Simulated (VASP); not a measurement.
# In3Sb (Pmm2) in VASP: notebook

In3Sb is run at these levels: PBE; tasks: single point.

Program: VASP 6.6.1. These are calculated values, not measurements. Logs are shortened: lines on timing, memory, paths and dates and some standing lists are left out, and cuts for length are marked.

### Step 1. The cell of the first run

It takes space group Pmm2 (No. 25, orthorhombic). Conventional cell: a = 3.328 Å, b = 5.461 Å, c = 6.158 Å, α = 90.00°, β = 90.00°, γ = 90.00°. Within 4.4 Å of In (site symmetry mm2) lie 8 In at 3.32 to 3.42 Å and 4 Sb at 3.45 to 3.55 Å. Within 4.4 Å of In (site symmetry mm2) lie 8 In at 3.32 to 3.51 Å and 4 Sb at 3.43 Å. Within 4.3 Å of In (site symmetry mm2) lie 2 Sb at 3.28 Å and 10 In at 3.33 to 3.51 Å. Sb (site symmetry mm2) has 10 In at 3.28 to 3.55 Å and 2 Sb at 3.33 Å within 4.3 Å.

### Step 2. Single point, PBE

Contents of INCAR:

```
SYSTEM = In3Sb
PREC     = Accurate       ! precision mode
ENCUT    = 500            ! plane-wave cutoff, eV
EDIFF    = 1E-6           ! SCF threshold, eV
ISMEAR   = 0              ! smearing method
SIGMA    = 0.1            ! smearing width, eV
LREAL    = .FALSE.        ! projectors in reciprocal space
LASPH    = .TRUE.         ! aspherical terms in the spheres
NELM     = 120            ! most SCF steps
ALGO     = Normal         ! electronic algorithm
ISIF     = 2              ! what is computed and relaxed
LWAVE    = .FALSE.        ! write WAVECAR
LCHARG   = .TRUE.         ! write CHGCAR
GGA      = PE             ! functional
LELF     = .TRUE.         ! ELF
LVHAR    = .TRUE.       
NBANDS   = 30             ! bands
GGA_COMPAT= .FALSE.
```

Contents of KPOINTS:

```
regular mesh
0
G
  14 8 8
  0 0 0
```

Contents of POSCAR:

```
In3Sb
1.0
    3.3282712214      0.0000000000      0.0000000000
    0.0000000000      5.4608661989      0.0000000000
    0.0000000000      0.0000000000      6.1577234517
In Sb
3 1
Direct
    0.5000000000      0.5000000000      0.1554359841
    0.5000000000      0.0000000000      0.8478813339
    0.0000000000      0.0000000000      0.3503087895
    0.0000000000      0.5000000000      0.6463738925
```

Potentials or basis: VASP PAW PBE potentials, release 64 (In_d, Sb).

Command:

```
cat potpaw_PBE.64/In_d/POTCAR potpaw_PBE.64/Sb/POTCAR > POTCAR
mpirun -np 1 vasp_std > vasp.out
```

OUTCAR:

```text
SYSTEM = In3Sb
   PREC = Accurate
   ENCUT = 500
   EDIFF = 1E-6
   ISMEAR = 0
   LREAL = .FALSE.
   LASPH = .TRUE.
   NELM = 120
   ISIF = 2
   GGA = PE

 ion  position               nearest neighbor table
   1  0.500  0.500  0.155-   2 3.32   2 3.32   3 3.42   3 3.42   3 3.42   3 3.42   4 3.45   4 3.45
                             4 3.55   4 3.55
   2  0.500  0.000  0.848-   1 3.32   1 3.32   4 3.43   4 3.43   4 3.43   4 3.43   3 3.49   3 3.49
                             3 3.51   3 3.51
   3  0.000  0.000  0.350-   4 3.28   4 3.28   1 3.42   1 3.42   1 3.42   1 3.42   2 3.49   2 3.49
                             2 3.51   2 3.51
   4  0.000  0.500  0.646-   3 3.28   3 3.28   2 3.43   2 3.43   2 3.43   2 3.43   1 3.45   1 3.45
                             1 3.55   1 3.55

  LATTYP: Found a simple orthorhombic cell.
 ALAT       =     3.3282712214
 B/A-ratio  =     1.6407515601
 C/A-ratio  =     1.8501267000

  Lattice vectors:

 A1 = (   3.3282712214,   0.0000000000,   0.0000000000)
 A2 = (   0.0000000000,   5.4608661989,   0.0000000000)
 A3 = (   0.0000000000,   0.0000000000,   6.1577234517)

Analysis of symmetry for initial positions (statically):
=====================================================================
 Subroutine PRICEL returns:
 Original cell was already a primitive cell.

 Routine SETGRP: Setting up the symmetry group for a
 simple orthorhombic supercell.

 Subroutine GETGRP returns: Found  4 space group operations
 (whereof  4 operations were pure point group operations)
 out of a pool of  8 trial point group operations.

The static configuration has the point symmetry C_2v.

Analysis of symmetry for dynamics (positions and initial velocities):
=====================================================================
 Subroutine PRICEL returns:
 Original cell was already a primitive cell.

 Routine SETGRP: Setting up the symmetry group for a
 simple orthorhombic supercell.

 Subroutine GETGRP returns: Found  4 space group operations
 (whereof  4 operations were pure point group operations)
 out of a pool of  8 trial point group operations.

The dynamic configuration has the point symmetry C_2v.

 Subroutine INISYM returns: Found  4 space group operations
 (whereof  4 operations are pure point group operations),
 and found     1 'primitive' translations

----------------------------------------------------------------------------------------

                                     Primitive cell

  volume of cell :     111.9181

  direct lattice vectors                    reciprocal lattice vectors
[... 93 lines left out ...]
   EDIFFG = 0.1E-04   stopping-criterion for IOM
   NSW    =      0    number of steps for IOM
   IBRION =     -1    ionic relax: 0-MD 1-quasi-New 2-CG
   NFREE  =      0    steps in history (QN), initial steepest desc. (CG)
   ISIF   =      2    stress and relaxation
   ISYM   =      2    0-nonsym 1-usesym 2-fastsym
   POTIM  = 0.5000    time-step for ionic-motion
   TEBEG  =    0.0;   TEEND  =   0.0 temperature during run
   PSTRESS=    0.0 pullay stress
   NELECT =      44.0000    total number of electrons
   NUPDOWN=      -1.0000    fix difference up-down
   EMIN   =  10.00;   EMAX   =-10.00  energy-range for DOS
   EFERMI =   0.00;   METHOD = LEGACY
   ISMEAR =     0;   SIGMA  =   0.10  broadening in eV -4-tet -1-fermi 0-gaus
   EFERMI_NEDOS =   21; number of points for ismear=-14 and -15
   IALGO  =     38    algorithm
   IMIX   =      4    mixing-type and parameters
     AMIX     =   0.40;   BMIX     =  1.00
     AMIX_MAG =   1.60;   BMIX_MAG =  1.00
  volume/ion in A,a.u.               =      27.98       188.82
  Fermi-wavevector in a.u.,A,eV,Ry     =   1.199294  2.266337 19.569335  1.438306
  Thomas-Fermi vector in A             =   2.335160
   LORBIT       =      0    0 simple, 1 ext, 2 COOP (PROOUT), +10 PAW based schemes
   GGA     = PE    functional components
   LHFCALC =     F    Hartree Fock is set to
   AEXX    =    0.0000 exact exchange contribution
   IVDW    =     0    specifies the selected vdW correction
   LEPSILON=     F    determine dielectric tensor
   LRPA    =     F    only Hartree local field effects (RPA)
 non-spin polarized calculation
 Gauss-broadening in eV      SIGMA  =   0.10
  energy-cutoff  :      500.00
  volume of cell :      111.92
 maximum number of plane-waves:      2872
   NGX = 13   NGY = 19   NGZ = 23

 number of electron      43.9999989 magnetization

 Free energy of the ion-electron system (eV)
  ---------------------------------------------------
  ext. energy  EPLUGINS =         0.00000000
  ---------------------------------------------------
  free energy    TOTEN  =       -11.67157540 eV

  energy without entropy =      -11.66239565  energy(sigma->0) =      -11.66698552

 E-fermi :   7.0266     XC(G=0):  -9.9611

 val. band max:        7.0207320363   @ k =   0.4286   0.5000   0.0000
 cond. band min:       7.0321858191   @ k =   0.1429   0.0000   0.1250
 fundamental gap:      0.0114537828
 Fermi energy:         7.0265761270

 k-point     1 :       0.0000    0.0000    0.0000
  band No.  band energies     occupation
      1      -7.6723      2.00000
      2      -7.5669      2.00000
      3      -7.5607      2.00000
      4      -7.5517      2.00000
      5      -7.5280      2.00000
      6      -7.4572      2.00000
[... 781 lines left out ...]
     29      10.4095      0.00000
     30      12.6580      0.00000

 [... further k-points ...]

------------------------ aborting loop because EDIFF is reached ----------------------------------------

  FORCE on cell =-STRESS in cart. coord.  units (eV):
  Direction    XX          YY          ZZ          XY          YZ          ZX
  --------------------------------------------------------------------------------------
  -------------------------------------------------------------------------------------
  Total       -0.0145840     -0.0119969     -0.0162798      0.0000000      0.0000000      0.0000000
  in kB       -0.2087789     -0.1717430     -0.2330548      0.0000000      0.0000000      0.0000000
  external PRESSURE =      -0.2045256 kB  Pullay stress =       0.0000000 kB

 VOLUME and BASIS-vectors are now :
 -----------------------------------------------------------------------------
  energy-cutoff  :      500.00
  volume of cell :      111.92
      direct lattice vectors                 reciprocal lattice vectors
     3.328271221  0.000000000  0.000000000     0.300456283  0.000000000  0.000000000
     0.000000000  5.460866199  0.000000000     0.000000000  0.183121132  0.000000000
     0.000000000  0.000000000  6.157723452     0.000000000  0.000000000  0.162397680

 POSITION                                       TOTAL-FORCE (eV/Angst)
 -----------------------------------------------------------------------------------
      1.66414      2.73043      0.95713         0.000000      0.000000      0.000387
      1.66414      0.00000      5.22102         0.000000      0.000000     -0.001915
      0.00000      0.00000      2.15710         0.000000      0.000000      0.001662
      0.00000      2.73043      3.98019         0.000000      0.000000     -0.000135
 -----------------------------------------------------------------------------------
    total drift:                                0.000000     -0.000000      0.000564

  FREE ENERGIE OF THE ION-ELECTRON SYSTEM (eV)
  ---------------------------------------------------
  free  energy   TOTEN  =       -11.6715753972 eV

  energy  without entropy=      -11.6623956452  energy(sigma->0) =      -11.66698552
```

It took 10 min on 1 thread of Oxide Virtual Turin-like, shared host; peak memory 0.57 GiB.

Results:

```yaml
Free_energy: -11.6716 eV
Pressure: 0.0 GPa
Band_gap_on_the_k_mesh: zero (bands 22 and 23 overlap by 4.32 eV)
```

Caveat: spin-orbit coupling is left out, which moves the levels of the heavy elements.

### Step 3. Single point, PBE

Contents of INCAR:

```
ALGO     = Normal         # electronic algorithm
EDIFF    = 1E-6           # SCF threshold, eV
ENCUT    = 500            # plane-wave cutoff, eV
GGA      = PE             # functional
GGA_COMPAT= False        
ISIF     = 2              # what is computed and relaxed
ISMEAR   = 0              # smearing method
LASPH    = True           # aspherical terms in the spheres
LCHARG   = False          # write CHGCAR
LREAL    = False          # projectors in reciprocal space
LWAVE    = False          # write WAVECAR
NBANDS   = 30             # bands
NELM     = 120            # most SCF steps
PREC     = Accurate       # precision mode
SIGMA    = 0.1            # smearing width, eV
```

Contents of KPOINTS:

```
k-points
0
Gamma
  14 8 8
```

POSCAR is that of step 2.

Potentials or basis: VASP PAW PBE potentials, release 64 (In_d, Sb).

Command:

```
cat potpaw_PBE.64/In_d/POTCAR potpaw_PBE.64/Sb/POTCAR > POTCAR
mpirun -np 1 vasp_std > vasp.out
```

Wall time 8.3 min (1 thread of Oxide Virtual Turin-like, shared host); peak memory 0.57 GiB.

The run converged. Its results:

| Property | Result |
| --- | --- |
| Free energy | -11.6716 eV |
| Pressure | 0.0 GPa |
| Band gap on the k mesh | zero (bands 22 and 23 overlap by 4.32 eV) |

Levels at points of the mesh, in eV from the Fermi level:
```
           k point  band 20  band 21  band 22  band 23  band 24  band 25
(0.00, 0.00, 0.00)    -3.79    -0.89    -0.31     0.19     1.64     2.83
(0.50, 0.00, 0.00)    -1.69    -1.56    -1.02    -0.42    -0.37     0.50
(0.00, 0.50, 0.00)    -3.81    -3.09     1.80     2.68     3.31     4.96
(0.50, 0.50, 0.00)    -1.60    -1.42    -0.59    -0.53    -0.19     0.66
(0.00, 0.00, 0.50)    -3.14    -1.89    -0.48     0.51     3.16     4.22
(0.50, 0.00, 0.50)    -1.25    -0.90    -0.77     0.13     0.40     0.90
(0.00, 0.50, 0.50)     0.12     0.69     0.80     1.89     3.17     3.51
(0.50, 0.50, 0.50)    -3.46    -2.98    -2.54    -2.39     2.46     3.32
```

Caveat: spin-orbit coupling is left out, which moves the levels of the heavy elements.
